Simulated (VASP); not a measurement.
# AlRu (rocksalt type) (Fm-3m) in VASP: further runs

Runs on AlRu (rocksalt type). Level: r2SCAN. Tasks: single point.

Everything below comes from runs of VASP 6.6.1. Logs are shortened: lines on timing, memory, paths and dates and some standing lists are left out, and cuts for length are marked.

### 1 The cell of the first run

Symmetry: Fm-3m, No. 225, cubic system. The conventional cell has a = 4.731 Å, b = 4.731 Å, c = 4.731 Å, α = 90.00°, β = 90.00°, γ = 90.00°. Ru (site symmetry m-3m) has 6 Al at 2.37 Å within 3.1 Å. Al (site symmetry m-3m) has 6 Ru at 2.37 Å within 3.1 Å.

### 2 Single point, r2SCAN (13.24 Å³/atom)

The input, POSCAR:

```
AlRu
1.0
    0.0000000000      2.3656889699      2.3656889699
    2.3656889699      0.0000000000      2.3656889699
    2.3656889699      2.3656889699      0.0000000000
Ru Al
1 1
Direct
    0.0000000000      0.0000000000      0.0000000000
    0.5000000000      0.5000000000      0.5000000000
```

The input, INCAR.step1:

```
PREC = Accurate ; ENCUT = 550
ISMEAR = -1 ; SIGMA = 0.05
LREAL = False ; LASPH = True
NELM = 120 ; NBANDS = 16
GGA = PE ; ALGO = Normal
EDIFF = 1E-5 ; LWAVE = True
LCHARG = False ; GGA_COMPAT = False
```

The input, INCAR.step2:

```
PREC = Accurate ; ENCUT = 550
EDIFF = 1E-6 ; ISMEAR = -1
SIGMA = 0.05 ; LREAL = False
LASPH = True ; NELM = 120
ALGO = Normal ; ISIF = 2
LWAVE = False ; LCHARG = True
METAGGA = R2SCAN ; LMIXTAU = True
LELF = True ; LVHAR = True
NBANDS = 16 ; ISTART = 1
GGA_COMPAT = False
```

The input, KPOINTS:

```
Automatic mesh
0
Gamma
  13 13 13
```

Potentials or basis: VASP PAW PBE potentials, release 64 (Ru_pv, Al).

Started as:

```bash
$ cat potpaw_PBE.64/Ru_pv/POTCAR potpaw_PBE.64/Al/POTCAR > POTCAR
$ cp INCAR.step1 INCAR
$ mpirun -np 1 vasp_std > vasp.out
$ cp INCAR.step2 INCAR
$ mpirun -np 1 vasp_std > vasp.out
```

OUTCAR:

```text
PREC = Accurate
   ENCUT = 550
   EDIFF = 1E-6
   ISMEAR = -1
   LREAL = False
   LASPH = True
   NELM = 120
   ISIF = 2
   METAGGA = R2SCAN
   ISTART = 1

 ion  position               nearest neighbor table
   1  0.000  0.000  0.000-   2 2.37   2 2.37   2 2.37   2 2.37   2 2.37   2 2.37
   2  0.500  0.500  0.500-   1 2.37   1 2.37   1 2.37   1 2.37   1 2.37   1 2.37

  LATTYP: Found a face centered cubic cell.
 ALAT       =     4.7313779398

  Lattice vectors:

 A1 = (   0.0000000000,   2.3656889699,   2.3656889699)
 A2 = (   2.3656889699,   0.0000000000,   2.3656889699)
 A3 = (   2.3656889699,   2.3656889699,   0.0000000000)

Analysis of symmetry for initial positions (statically):
=====================================================================
 Subroutine PRICEL returns:
 Original cell was already a primitive cell.

 Routine SETGRP: Setting up the symmetry group for a
 face centered cubic supercell.

 Subroutine GETGRP returns: Found 48 space group operations
 (whereof 48 operations were pure point group operations)
 out of a pool of 48 trial point group operations.

The static configuration has the point symmetry O_h .

Analysis of symmetry for dynamics (positions and initial velocities):
=====================================================================
 Subroutine PRICEL returns:
 Original cell was already a primitive cell.

 Routine SETGRP: Setting up the symmetry group for a
 face centered cubic supercell.

 Subroutine GETGRP returns: Found 48 space group operations
 (whereof 48 operations were pure point group operations)
 out of a pool of 48 trial point group operations.

The dynamic configuration has the point symmetry O_h .

 Subroutine INISYM returns: Found 48 space group operations
 (whereof 48 operations are pure point group operations),
 and found     1 'primitive' translations

----------------------------------------------------------------------------------------

                                     Primitive cell

  volume of cell :      26.4791

  direct lattice vectors                    reciprocal lattice vectors
     0.000000000  2.365688970  2.365688970    -0.211354919  0.211354919  0.211354919
     2.365688970  0.000000000  2.365688970     0.211354919 -0.211354919  0.211354919
     2.365688970  2.365688970  0.000000000     0.211354919  0.211354919 -0.211354919

  length of vectors
     3.345589426  3.345589426  3.345589426     0.366077458  0.366077458  0.366077458

  position of ions in fractional coordinates (direct lattice)
     0.000000000  0.000000000  0.000000000
     0.500000000  0.500000000  0.500000000

  ion indices of the primitive-cell ions
   primitive index   ion index
                 1           1
                 2           2

----------------------------------------------------------------------------------------

 KPOINTS: Automatic mesh

Automatic generation of k-mesh.
 Grid dimensions read from file:
 generate k-points for:   13   13   13

 Generating k-lattice:

  Cartesian coordinates                     Fractional coordinates (reciprocal lattice)
    -0.016258071  0.016258071  0.016258071     0.076923077  0.000000000  0.000000000
     0.016258071 -0.016258071  0.016258071     0.000000000  0.076923077  0.000000000
     0.016258071  0.016258071 -0.016258071     0.000000000  0.000000000  0.076923077

  Length of vectors
     0.028159804  0.028159804  0.028159804

  Shift w.r.t. Gamma in fractional coordinates (k-lattice)
     0.000000000  0.000000000  0.000000000

 Subroutine IBZKPT returns following result:
 ===========================================

 Found     84 irreducible k-points:

 Following reciprocal coordinates:
            Coordinates               Weight
  0.000000  0.000000  0.000000      1.000000
  0.076923  0.000000  0.000000      8.000000
  0.153846  0.000000  0.000000      8.000000
  0.230769  0.000000  0.000000      8.000000
  0.307692  0.000000  0.000000      8.000000
  0.384615  0.000000  0.000000      8.000000
[... 16 lines left out ...]
  0.384615  0.153846  0.000000     24.000000
  0.461538  0.153846  0.000000     24.000000
 [... further k-points ...]
   k-points           NKPTS =     84   k-points in BZ     NKDIM =     84   number of bands    NBANDS=     16
   number of dos      NEDOS =    301   number of ions     NIONS =      2
   total plane-waves  NPLWV =  21952
   dimension x,y,z NGX =    28 NGY =   28 NGZ =   28
   dimension x,y,z NGXF=    56 NGYF=   56 NGZF=   56
   ions per type =               1   1
   NGX,Y,Z   is equivalent  to a cutoff of  13.91, 13.91, 13.91 a.u.
   NGXF,Y,Z  is equivalent  to a cutoff of  27.83, 27.83, 27.83 a.u.
 SYSTEM =  unknown system
   PREC   = accura    normal or accurate (medium, high low for compatibility)
   ISTART =      1    job   : 0-new  1-cont  2-samecut
   ICHARG =      0    charge: 1-file 2-atom 10-const
   ISPIN  =      1    spin polarized calculation?
   LNONCOLLINEAR =      F non collinear calculations
   LSORBIT =      F    spin-orbit coupling
   LASPH  =      T    aspherical Exc in radial PAW
   ENCUT  =  550.0 eV  40.42 Ry    6.36 a.u.   6.40  6.40  6.40*2*pi/ulx,y,z
   NELM   =    120;   NELMIN=  2; NELMDL=  0     # of ELM steps
   EDIFF  = 0.1E-05   stopping-criterion for ELM
   LREAL  =      F    real-space projection
   EDIFFG = 0.1E-04   stopping-criterion for IOM
   NSW    =      0    number of steps for IOM
   IBRION =     -1    ionic relax: 0-MD 1-quasi-New 2-CG
   NFREE  =      0    steps in history (QN), initial steepest desc. (CG)
   ISIF   =      2    stress and relaxation
   ISYM   =      2    0-nonsym 1-usesym 2-fastsym
   POTIM  = 0.5000    time-step for ionic-motion
   TEBEG  =    0.0;   TEEND  =   0.0 temperature during run
   PSTRESS=    0.0 pullay stress
   NELECT =      17.0000    total number of electrons
   NUPDOWN=      -1.0000    fix difference up-down
   EMIN   =  10.00;   EMAX   =-10.00  energy-range for DOS
   EFERMI =   0.00;   METHOD = LEGACY
   ISMEAR =    -1;   SIGMA  =   0.05  broadening in eV -4-tet -1-fermi 0-gaus
   EFERMI_NEDOS =   21; number of points for ismear=-14 and -15
   IALGO  =     38    algorithm
   IMIX   =      4    mixing-type and parameters
     AMIX     =   0.40;   BMIX     =  1.00
     AMIX_MAG =   1.60;   BMIX_MAG =  1.00
  volume/ion in A,a.u.               =      13.24        89.34
  Fermi-wavevector in a.u.,A,eV,Ry     =   1.412289  2.668839 27.137629  1.994559
  Thomas-Fermi vector in A             =   2.534053
   LORBIT       =      0    0 simple, 1 ext, 2 COOP (PROOUT), +10 PAW based schemes
   METAGGA = R2SCAN    functional components
   LHFCALC =     F    Hartree Fock is set to
   AEXX    =    0.0000 exact exchange contribution
   IVDW    =     0    specifies the selected vdW correction
   LEPSILON=     F    determine dielectric tensor
   LRPA    =     F    only Hartree local field effects (RPA)
 non-spin polarized calculation
  energy-cutoff  :      550.00
  volume of cell :       26.48
 maximum number of plane-waves:       791
 NGX is ok and might be reduce to    28

 number of electron      17.0000000 magnetization

 Free energy of the ion-electron system (eV)
  ---------------------------------------------------
  ext. energy  EPLUGINS =         0.00000000
  ---------------------------------------------------
  free energy    TOTEN  =       -31.59006802 eV

  energy without entropy =      -31.58015354  energy(sigma->0) =      -31.58511078

 E-fermi :  11.1333     XC(G=0): -13.5242

 val. band max:       11.0801826629   @ k =  -0.4615   0.3846   0.0000
 cond. band min:      11.1390895111   @ k =  -0.3846   0.1538   0.0000
 fundamental gap:      0.0589068482
 Fermi energy:        11.1333259487

 k-point     1 :       0.0000    0.0000    0.0000
  band No.  band energies     occupation
      1     -32.2068      2.00000
      2     -32.2068      2.00000
      3     -32.2068      2.00000
      4       0.6672      2.00000
      5       8.4163      2.00000
      6       8.4163      2.00000
[... 8 lines left out ...]
     15      26.5340      0.00000
     16      26.5340      0.00000

 k-point     2 :       0.0769    0.0000    0.0000
  band No.  band energies     occupation
      1     -32.2155      2.00000
      2     -32.2082      2.00000
      3     -32.2082      2.00000
      4       0.8138      2.00000
      5       8.3154      2.00000
      6       8.4632      2.00000
[... 8 lines left out ...]
     15      26.2433      0.00000
     16      26.3094      0.00000

 k-point     3 :       0.1538    0.0000    0.0000
  band No.  band energies     occupation
      1     -32.2393      2.00000
      2     -32.2121      2.00000
      3     -32.2121      2.00000
      4       1.2440      2.00000
      5       8.0432      2.00000
      6       8.3928      2.00000
[... 8 lines left out ...]
     15      25.5725      0.00000
     16      25.5725      0.00000

 k-point     4 :       0.2308    0.0000    0.0000
  band No.  band energies     occupation
      1     -32.2727      2.00000
      2     -32.2174      2.00000
      3     -32.2174      2.00000
      4       1.9272      2.00000
      5       7.6651      2.00000
      6       8.1375      2.00000
[... 8 lines left out ...]
     15      24.4889      0.00000
     16      24.4889      0.00000
[... 324 lines left out ...]
 k-point    22 :       0.3077    0.1538    0.0000
  band No.  band energies     occupation
      1     -32.2891      2.00000
      2     -32.2308      2.00000
      3     -32.2303      2.00000
      4       2.6298      2.00000
      5       7.3100      2.00000
      6       7.5864      2.00000
[... 8 lines left out ...]
     15      22.6320      0.00000
     16      25.0260      0.00000

 k-point    23 :       0.3846    0.1538    0.0000
  band No.  band energies     occupation
      1     -32.3164      2.00000
      2     -32.2381      2.00000
      3     -32.2354      2.00000
      4       3.4994      2.00000
      5       6.8562      2.00000
      6       7.4657      2.00000
[... 8 lines left out ...]
     15      23.8612      0.00000
     16      24.9647      0.00000

 k-point    24 :       0.4615    0.1538    0.0000
  band No.  band energies     occupation
      1     -32.3363      2.00000
      2     -32.2456      2.00000
      3     -32.2376      2.00000
      4       4.4154      2.00000
      5       6.3488      2.00000
      6       7.4599      2.00000
[... 8 lines left out ...]
     15      24.9640      0.00000
     16      25.0007      0.00000

 [... further k-points ...]

------------------------ aborting loop because EDIFF is reached ----------------------------------------

  FORCE on cell =-STRESS in cart. coord.  units (eV):
  Direction    XX          YY          ZZ          XY          YZ          ZX
  --------------------------------------------------------------------------------------
  -------------------------------------------------------------------------------------
  Total        4.3429676      4.3429676      4.3429676      0.0000000     -0.0000000      0.0000000
  in kB      262.7811719    262.7811719    262.7811719      0.0000000     -0.0000000      0.0000000
  external PRESSURE =     262.7811719 kB  Pullay stress =       0.0000000 kB

 VOLUME and BASIS-vectors are now :
 -----------------------------------------------------------------------------
  energy-cutoff  :      550.00
  volume of cell :       26.48
      direct lattice vectors                 reciprocal lattice vectors
     0.000000000  2.365688970  2.365688970    -0.211354919  0.211354919  0.211354919
     2.365688970  0.000000000  2.365688970     0.211354919 -0.211354919  0.211354919
     2.365688970  2.365688970  0.000000000     0.211354919  0.211354919 -0.211354919

 POSITION                                       TOTAL-FORCE (eV/Angst)
 -----------------------------------------------------------------------------------
      0.00000      0.00000      0.00000        -0.000000     -0.000000     -0.000000
      2.36569      2.36569      2.36569         0.000000      0.000000      0.000000
 -----------------------------------------------------------------------------------
    total drift:                               -0.000000     -0.000000      0.000000

  FREE ENERGIE OF THE ION-ELECTRON SYSTEM (eV)
  ---------------------------------------------------
  free  energy   TOTEN  =       -31.5900680165 eV

  energy  without entropy=      -31.5801535397  energy(sigma->0) =      -31.58511078
```

Run time: 2.6 min. Hardware: 1 thread of Intel Xeon (Emerald Rapids), shared host; peak memory 0.19 GiB.

What came out:

```
Free energy            : -31.5901 eV
Pressure               : 26.3 GPa
Band gap on the k mesh : zero (an odd number of electrons rules out a gap without spin polarisation)
```

Caveat: the cell stands under pressure; the PAW data sets were made with another functional, which shifts forces and pressure a little.

### 3 Single point, r2SCAN (14.14 Å³/atom)

This run uses another cell than the first one, of 14.14 Å³/atom.

The input, POSCAR:

```
AlRu
1.0
    0.0000000000      2.4182769634      2.4182769634
    2.4182769634      0.0000000000      2.4182769634
    2.4182769634      2.4182769634      0.0000000000
Ru Al
1 1
Direct
    0.0000000000      0.0000000000      0.0000000000
    0.5000000000      0.5000000000      0.5000000000
```

The input, INCAR.step1:

```
SYSTEM = AlRu
PREC = Accurate
ENCUT = 550
ISMEAR = -1
SIGMA = 0.05
LREAL = .FALSE.
LASPH = .TRUE.
NELM = 120
NBANDS = 16
GGA = PE
ALGO = Normal
EDIFF = 1E-5
LWAVE = .TRUE.
LCHARG = .FALSE.
GGA_COMPAT = .FALSE.
```

The input, INCAR.step2:

```
SYSTEM = AlRu
PREC = Accurate
ENCUT = 550
EDIFF = 1E-6
ISMEAR = -1
SIGMA = 0.05
LREAL = .FALSE.
LASPH = .TRUE.
NELM = 120
ALGO = Normal
ISIF = 2
LWAVE = .FALSE.
LCHARG = .TRUE.
METAGGA = R2SCAN
LMIXTAU = .TRUE.
LELF = .TRUE.
LVHAR = .TRUE.
NBANDS = 16
ISTART = 1
GGA_COMPAT = .FALSE.
```

The input, KPOINTS:

```
regular mesh
0
G
  13 13 13
  0 0 0
```

Potentials or basis: VASP PAW PBE potentials, release 64 (Ru_pv, Al).

Started as:

```bash
$ cat potpaw_PBE.64/Ru_pv/POTCAR potpaw_PBE.64/Al/POTCAR > POTCAR
$ cp INCAR.step1 INCAR
$ mpirun -np 1 vasp_std > vasp.out
$ cp INCAR.step2 INCAR
$ mpirun -np 1 vasp_std > vasp.out
```

Run time: 93 s. Hardware: 1 thread of Intel Xeon 8481C, shared host; peak memory 0.19 GiB.

Results (log left out):

```
Free energy            : -31.7967 eV
Pressure               : 11.1 GPa
Band gap on the k mesh : zero (an odd number of electrons rules out a gap without spin polarisation)
```

Levels at points of the mesh, in eV from the Fermi level:
```tsv
k point	band 6	band 7	band 8	band 9	band 10	band 11	band 12	band 13
(0.00, 0.00, 0.00)	-2.43	-2.43	-2.08	-2.08	7.51	7.51	7.51	10.68
```

Caveat: the cell stands under pressure; an empty level that is flat over the whole mesh can mark a ghost state of the potentials, or a narrow d or f band; the PAW data sets were made with another functional, which shifts forces and pressure a little.

The gap in the log of VASP goes by the Fermi energy; the results here count the filled bands.